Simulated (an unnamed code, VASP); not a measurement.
ScAl3: VASP beside the unnamed code

```
Sc Al
1.0
     4.08781    0.00000    0.00000
     0.00000    4.08781    0.00000
     0.00000    0.00000    4.08781
Sc Al
1 3
Direct
  0.00000 0.00000 0.00000
  0.50000 0.00000 0.50000
  0.00000 0.50000 0.50000
  0.50000 0.50000 0.00000
```

Alike in both runs: task relaxation of cell and atoms; functional RPBE; k mesh 6 × 6 × 6; occupations methfessel-paxton of order 1, width 0.05 eV; no spin polarisation.

|  | VASP | unnamed code |
| --- | --- | --- |
| version | VASP 6.6.1 | unnamed code |
| potentials or method | VASP PAW PBE potentials, release 64 (Sc_sv, Al), cutoff 600 eV | plane waves, PAW |
| valence electrons in the cell | 20 | 20 |

The unnamed code gave:

| Quantity | Value |
| --- | --- |
| relaxed volume (Å³/atom) | 17.68 |
| relaxed length of the cell vector where the two differ most in proportion (Å) | 4.135 |

Task: Which values does VASP return?

Result: Relaxed volume (Å³/atom): 17.67; relaxed length of the cell vector where the two differ most in proportion (Å): 4.135.

VASP's potentials were made for PBE, not for RPBE.

Run times:

|  | VASP | unnamed code |
| --- | --- | --- |
| wall time | not given | 6.4 s |
| run on | 1 core | 1 thread |
| processor | Intel Xeon Platinum 8559C (Emerald Rapids) | Arm Neoverse V2 |
| launch command | `mpirun -np 1 vasp_std > vasp.out` | not recorded |

Each run was timed once on a shared host, so it is rough. The unnamed code's time covers its whole relaxation, of 5 steps. The unnamed code was a development build.
